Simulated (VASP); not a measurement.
# Ga4As3P (I-43m) in VASP: single point with PBE

Aim: the single point of Ga4As3P with PBE.

Program: VASP 6.6.1. These are calculated values, not measurements. Logs are shortened: lines on timing, memory, paths and dates and some standing lists are left out, and cuts for length are marked.

### Step 1. The cell of the first run

It takes space group I-43m (No. 217, cubic). Conventional cell: a = 6.734 Å, b = 6.734 Å, c = 6.734 Å, α = 90.00°, β = 90.00°, γ = 90.00°. Within 3.5 Å of Ga (site symmetry 3m) lie 2 P at 2.53 to 3.30 Å and 6 As at 2.81 to 3.07 Å and 6 Ga at 3.43 Å. Within 3.4 Å of P (site symmetry -43m) lie 8 Ga at 2.53 to 3.30 Å and 6 As at 3.37 Å. Within 3.7 Å of As (site symmetry -42m) lie 8 Ga at 2.81 to 3.07 Å and 2 P at 3.37 Å and 4 As at 3.37 Å.

The cell was generated, and may not be a known phase.

### Step 2. Single point, PBE

File INCAR:

```
SYSTEM = Ga4As3P
ALGO = Normal ; EDIFF = 1E-6
ENCUT = 500 ; GGA = PE
GGA_COMPAT = .False. ; ISIF = 2
ISMEAR = 0 ; LASPH = .True.
LCHARG = .False. ; LREAL = .False.
LWAVE = .False. ; NBANDS = 46
NELM = 120 ; PREC = Accurate
SIGMA = 0.2
```

File KPOINTS:

```
k-points
0
Gamma
  3 3 3
  0 0 0
```

File POSCAR:

```
Ga4As3P
1.0
   -3.3671132330      3.3671132330      3.3671132330
    3.3671132330     -3.3671132330      3.3671132330
    3.3671132330      3.3671132330     -3.3671132330
Ga P As
4 1 3
Direct
    0.4340206977      0.4340206977      0.4340206977
    0.5659793023      0.0000000000      0.0000000000
    0.0000000000      0.0000000000      0.5659793023
    0.0000000000      0.5659793023      0.0000000000
    0.0000000000      0.0000000000      0.0000000000
    0.0000000000      0.5000000000      0.5000000000
    0.5000000000      0.0000000000      0.5000000000
    0.5000000000      0.5000000000      0.0000000000
```

Potentials or basis: VASP PAW PBE potentials, release 64 (Ga_d, P, As).

Command:

```bash
cat potpaw_PBE.64/Ga_d/POTCAR potpaw_PBE.64/P/POTCAR potpaw_PBE.64/As/POTCAR > POTCAR
mpirun -np 1 vasp_std > vasp.out
```

OUTCAR:

```text
SYSTEM = Ga4As3P
   EDIFF = 1E-6
   ENCUT = 500
   GGA = PE
   ISIF = 2
   ISMEAR = 0
   LASPH = .True.
   LREAL = .False.
   NELM = 120
   PREC = Accurate

 ion  position               nearest neighbor table
   1  0.434  0.434  0.434-   5 2.53   6 2.81   7 2.81   8 2.81
   2  0.566  0.000  0.000-   5 2.53   6 2.81   7 2.81   8 2.81
   3  0.000  0.000  0.566-   5 2.53   8 2.81   6 2.81   7 2.81
   4  0.000  0.566  0.000-   5 2.53   7 2.81   6 2.81   8 2.81
   5  0.000  0.000  0.000-   1 2.53   2 2.53   3 2.53   4 2.53
   6  0.000  0.500  0.500-   1 2.81   3 2.81   4 2.81   2 2.81
   7  0.500  0.000  0.500-   1 2.81   2 2.81   3 2.81   4 2.81
   8  0.500  0.500  0.000-   1 2.81   2 2.81   4 2.81   3 2.81

  LATTYP: Found a body centered cubic cell.
 ALAT       =     6.7342264660

  Lattice vectors:

 A1 = (  -3.3671132330,   3.3671132330,   3.3671132330)
 A2 = (   3.3671132330,  -3.3671132330,   3.3671132330)
 A3 = (   3.3671132330,   3.3671132330,  -3.3671132330)

Analysis of symmetry for initial positions (statically):
=====================================================================
 Subroutine PRICEL returns:
 Original cell was already a primitive cell.

 Routine SETGRP: Setting up the symmetry group for a
 body centered cubic supercell.

 Subroutine GETGRP returns: Found 24 space group operations
 (whereof 24 operations were pure point group operations)
 out of a pool of 48 trial point group operations.

The static configuration has the point symmetry T_d .

Analysis of symmetry for dynamics (positions and initial velocities):
=====================================================================
 Subroutine PRICEL returns:
 Original cell was already a primitive cell.

 Routine SETGRP: Setting up the symmetry group for a
 body centered cubic supercell.

 Subroutine GETGRP returns: Found 24 space group operations
 (whereof 24 operations were pure point group operations)
 out of a pool of 48 trial point group operations.

The dynamic configuration has the point symmetry T_d .

 Subroutine INISYM returns: Found 24 space group operations
 (whereof 24 operations are pure point group operations),
 and found     1 'primitive' translations

----------------------------------------------------------------------------------------

                                     Primitive cell

  volume of cell :     152.6979

  direct lattice vectors                    reciprocal lattice vectors
    -3.367113233  3.367113233  3.367113233     0.000000000  0.148495155  0.148495155
     3.367113233 -3.367113233  3.367113233     0.148495155  0.000000000  0.148495155
     3.367113233  3.367113233 -3.367113233     0.148495155  0.148495155  0.000000000

  length of vectors
     5.832011194  5.832011194  5.832011194     0.210003862  0.210003862  0.210003862

  position of ions in fractional coordinates (direct lattice)
     0.434020698  0.434020698  0.434020698
     0.565979302  0.000000000  0.000000000
     0.000000000  0.000000000  0.565979302
     0.000000000  0.565979302  0.000000000
     0.000000000  0.000000000  0.000000000
     0.000000000  0.500000000  0.500000000
     0.500000000  0.000000000  0.500000000
     0.500000000  0.500000000  0.000000000

  ion indices of the primitive-cell ions
   primitive index   ion index
                 1           1
                 2           2
                 3           3
                 4           4
                 5           5
                 6           6
                 7           7
                 8           8

----------------------------------------------------------------------------------------

 KPOINTS: k-points

Automatic generation of k-mesh.
 Grid dimensions read from file:
 generate k-points for:    3    3    3

 Generating k-lattice:

  Cartesian coordinates                     Fractional coordinates (reciprocal lattice)
     0.000000000  0.049498385  0.049498385     0.333333333  0.000000000  0.000000000
     0.049498385  0.000000000  0.049498385     0.000000000  0.333333333  0.000000000
     0.049498385  0.049498385  0.000000000     0.000000000  0.000000000  0.333333333

  Length of vectors
     0.070001287  0.070001287  0.070001287

  Shift w.r.t. Gamma in fractional coordinates (k-lattice)
     0.000000000  0.000000000  0.000000000

 Subroutine IBZKPT returns following result:
 ===========================================

 Found      4 irreducible k-points:

 Following reciprocal coordinates:
            Coordinates               Weight
  0.000000  0.000000  0.000000      1.000000
  0.333333  0.000000  0.000000     12.000000
  0.333333  0.333333  0.000000      8.000000
 -0.333333  0.333333  0.333333      6.000000
   k-points           NKPTS =      4   k-points in BZ     NKDIM =      4   number of bands    NBANDS=     46
   number of dos      NEDOS =    301   number of ions     NIONS =      8
   total plane-waves  NPLWV = 110592
   dimension x,y,z NGX =    48 NGY =   48 NGZ =   48
   dimension x,y,z NGXF=    96 NGYF=   96 NGZF=   96
   ions per type =               4   1   3
   NGX,Y,Z   is equivalent  to a cutoff of  13.68, 13.68, 13.68 a.u.
   NGXF,Y,Z  is equivalent  to a cutoff of  27.37, 27.37, 27.37 a.u.
 SYSTEM =  Ga4As3P
   PREC   = accura    normal or accurate (medium, high low for compatibility)
   ISTART =      0    job   : 0-new  1-cont  2-samecut
   ICHARG =      2    charge: 1-file 2-atom 10-const
   ISPIN  =      1    spin polarized calculation?
   LNONCOLLINEAR =      F non collinear calculations
   LSORBIT =      F    spin-orbit coupling
   LASPH  =      T    aspherical Exc in radial PAW
   ENCUT  =  500.0 eV  36.75 Ry    6.06 a.u.  10.63 10.63 10.63*2*pi/ulx,y,z
   NELM   =    120;   NELMIN=  2; NELMDL= -5     # of ELM steps
   EDIFF  = 0.1E-05   stopping-criterion for ELM
   LREAL  =      F    real-space projection
   EDIFFG = 0.1E-04   stopping-criterion for IOM
   NSW    =      0    number of steps for IOM
   IBRION =     -1    ionic relax: 0-MD 1-quasi-New 2-CG
   NFREE  =      0    steps in history (QN), initial steepest desc. (CG)
   ISIF   =      2    stress and relaxation
   ISYM   =      2    0-nonsym 1-usesym 2-fastsym
   POTIM  = 0.5000    time-step for ionic-motion
   TEBEG  =    0.0;   TEEND  =   0.0 temperature during run
   PSTRESS=    0.0 pullay stress
   NELECT =      72.0000    total number of electrons
   NUPDOWN=      -1.0000    fix difference up-down
   EMIN   =  10.00;   EMAX   =-10.00  energy-range for DOS
   EFERMI =   0.00;   METHOD = LEGACY
   ISMEAR =     0;   SIGMA  =   0.20  broadening in eV -4-tet -1-fermi 0-gaus
   EFERMI_NEDOS =   21; number of points for ismear=-14 and -15
   IALGO  =     38    algorithm
   IMIX   =      4    mixing-type and parameters
     AMIX     =   0.40;   BMIX     =  1.00
     AMIX_MAG =   1.60;   BMIX_MAG =  1.00
  volume/ion in A,a.u.               =      19.09       128.81
  Fermi-wavevector in a.u.,A,eV,Ry     =   1.274211  2.407909 22.090598  1.623613
  Thomas-Fermi vector in A             =   2.406991
   LORBIT       =      0    0 simple, 1 ext, 2 COOP (PROOUT), +10 PAW based schemes
   GGA     = PE    functional components
   LHFCALC =     F    Hartree Fock is set to
   AEXX    =    0.0000 exact exchange contribution
   IVDW    =     0    specifies the selected vdW correction
   LEPSILON=     F    determine dielectric tensor
   LRPA    =     F    only Hartree local field effects (RPA)
 non-spin polarized calculation
 Gauss-broadening in eV      SIGMA  =   0.20
  energy-cutoff  :      500.00
  volume of cell :      152.70
 maximum number of plane-waves:      3925
 NGX is ok and might be reduce to    42
   NGX = 21   NGY = 21   NGZ = 21

 number of electron      71.9999988 magnetization

 Free energy of the ion-electron system (eV)
  ---------------------------------------------------
  ext. energy  EPLUGINS =         0.00000000
  ---------------------------------------------------
  free energy    TOTEN  =       -29.56709958 eV

  energy without entropy =      -29.46310876  energy(sigma->0) =      -29.51510417

 E-fermi :   5.7148     XC(G=0): -10.7621

 val. band max:        5.7041706239   @ k =   0.3333   0.0000   0.0000
 cond. band min:       5.8258905412   @ k =  -0.3333   0.3333   0.3333
 fundamental gap:      0.1217199174
 Fermi energy:         5.7148277627

 k-point     1 :       0.0000    0.0000    0.0000
  band No.  band energies     occupation
      1      -9.1324      2.00000
      2      -9.1131      2.00000
      3      -9.1131      2.00000
      4      -9.0346      2.00000
      5      -9.0346      2.00000
      6      -9.0084      2.00000
[... 38 lines left out ...]
     45      12.7774      0.00000
     46      12.9364      0.00000

 k-point     2 :       0.3333    0.0000    0.0000
  band No.  band energies     occupation
      1      -9.1002      2.00000
      2      -9.0813      2.00000
      3      -9.0743      2.00000
      4      -9.0292      2.00000
      5      -9.0254      2.00000
      6      -9.0243      2.00000
[... 38 lines left out ...]
     45      10.9742      0.00000
     46      11.0108      0.00000

 k-point     3 :       0.3333    0.3333    0.0000
  band No.  band energies     occupation
      1      -9.0753      2.00000
      2      -9.0467      2.00000
      3      -9.0457      2.00000
      4      -9.0457      2.00000
      5      -9.0316      2.00000
      6      -9.0316      2.00000
[... 38 lines left out ...]
     45       9.8548      0.00000
     46      10.9385      0.00000

 k-point     4 :      -0.3333    0.3333    0.3333
  band No.  band energies     occupation
      1      -9.0744      2.00000
      2      -9.0517      2.00000
      3      -9.0430      2.00000
      4      -9.0412      2.00000
      5      -9.0412      2.00000
      6      -9.0241      2.00000
[... 38 lines left out ...]
     45      10.3602      0.00000
     46      10.7029      0.00000

------------------------ aborting loop because EDIFF is reached ----------------------------------------

  FORCE on cell =-STRESS in cart. coord.  units (eV):
  Direction    XX          YY          ZZ          XY          YZ          ZX
  --------------------------------------------------------------------------------------
  -------------------------------------------------------------------------------------
  Total       -0.4421978     -0.4421978     -0.4421978     -0.0000000     -0.0000000      0.0000000
  in kB       -4.6397439     -4.6397439     -4.6397439     -0.0000000     -0.0000000      0.0000000
  external PRESSURE =      -4.6397439 kB  Pullay stress =       0.0000000 kB

 VOLUME and BASIS-vectors are now :
 -----------------------------------------------------------------------------
  energy-cutoff  :      500.00
  volume of cell :      152.70
      direct lattice vectors                 reciprocal lattice vectors
    -3.367113233  3.367113233  3.367113233     0.000000000  0.148495155  0.148495155
     3.367113233 -3.367113233  3.367113233     0.148495155  0.000000000  0.148495155
     3.367113233  3.367113233 -3.367113233     0.148495155  0.148495155  0.000000000

 POSITION                                       TOTAL-FORCE (eV/Angst)
 -----------------------------------------------------------------------------------
      1.46140      1.46140      1.46140         0.003905      0.003905      0.003905
     -1.90572      1.90572      1.90572         0.003905     -0.003905     -0.003905
      1.90572      1.90572     -1.90572        -0.003905     -0.003905      0.003905
      1.90572     -1.90572      1.90572        -0.003905      0.003905     -0.003905
      0.00000      0.00000      0.00000        -0.000000     -0.000000      0.000000
      3.36711      0.00000      0.00000        -0.000000     -0.000000      0.000000
      0.00000      3.36711      0.00000        -0.000000     -0.000000      0.000000
      0.00000      0.00000      3.36711        -0.000000     -0.000000      0.000000
 -----------------------------------------------------------------------------------
    total drift:                               -0.000001     -0.000001     -0.000002

  FREE ENERGIE OF THE ION-ELECTRON SYSTEM (eV)
  ---------------------------------------------------
  free  energy   TOTEN  =       -29.5670995771 eV

  energy  without entropy=      -29.4631087569  energy(sigma->0) =      -29.51510417
```

Wall time 54 s (1 thread of Intel Xeon 8481C, shared host); peak memory 0.32 GiB.

What came out:

```
Free energy            : -29.5671 eV
Pressure               : -0.5 GPa
Largest force          : 0.007 eV/Å
Band gap on the k mesh : zero (bands 36 and 37 overlap by 1.42 eV)
```

Forces on the atoms (eV/Å):
```
Ga   0.004  0.004  0.004
Ga   0.004 -0.004 -0.004
Ga  -0.004 -0.004  0.004
Ga  -0.004  0.004 -0.004
P    0.000  0.000  0.000
As   0.000  0.000  0.000
As   0.000  0.000  0.000
As   0.000  0.000  0.000
```

Levels at points of the mesh, in eV from the Fermi level:
```
           k point  band 35  band 36  band 37  band 38  band 39  band 40
(0.00, 0.00, 0.00)    -0.57    -0.57    -0.57     2.05     2.05     2.05
```

Caveat: the k points lie up to 0.44 Å⁻¹ apart, too coarse for converged energies and pressures of a metal.

The gap in the log of VASP goes by the Fermi energy; the results here count the filled bands.